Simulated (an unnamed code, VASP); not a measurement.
## HfH2 in VASP and in the unnamed code

```
CELL_PARAMETERS angstrom
-1.73071 1.73071 2.14480
1.73071 -1.73071 2.14480
1.73071 1.73071 -2.14480
ATOMIC_POSITIONS crystal
Hf 0.96250 0.98750 0.97500
H 0.28750 0.76250 0.52500
H 0.75000 0.25000 0.50000
```

Change from the starting cell: shortest bond scaled by 0.9, LAPW.

Alike in both runs: task single point; functional LDA; k mesh 11 × 11 × 11; occupations fermi-dirac, width 0.05 eV; no spin polarisation.

|  | VASP | unnamed code |
| --- | --- | --- |
| version | VASP 6.6.1 | unnamed code |
| potentials or method | VASP PAW LDA potentials, release 64 (Hf_pv, H), cutoff 520 eV | all-electron LAPW, scalar-relativistic |

VASP gave:

| Item | Value |
| --- | --- |
| pressure (GPa) | -3.1 |
| traceless stress, the component that is largest in VASP (GPa) | 5.16 |
| rms of the force components (eV/Å) | 0.770 |

Problem. Which values does the unnamed code return?

Solution. Pressure (GPa): -3.0; traceless stress, the component that is largest in VASP (GPa): 5.11; rms of the force components (eV/Å): 0.761.

LDA's correlation is that of Perdew and Zunger in VASP and of Perdew and Wang (1992) in the unnamed code. Atom by atom the forces differ by 0.009 eV/Å (rms over components). The unnamed code ran all-electron here, and VASP with PAW potentials.

Neither program's run includes spin-orbit coupling.

How long it took:

|  | VASP | unnamed code |
| --- | --- | --- |
| wall time | not given | 73 s |
| run on | 1 core | 1 thread |
| processor | Intel Xeon 6975P-C (Granite Rapids) | AMD EPYC 9R45 (Zen 5) |
| launch command | `mpirun -np 1 vasp_std > vasp.out` | `dft run input.yaml --threads 1 --pin off --max-ram 3072MiB --backend cpu --events-out ev --progress --plain --runs-dir out` |

Each time is that of a single run on a host shared with other jobs, which can slow it. A run may also have computed things that aren't shown. The unnamed code was a development build. These times show the scale of the cost.
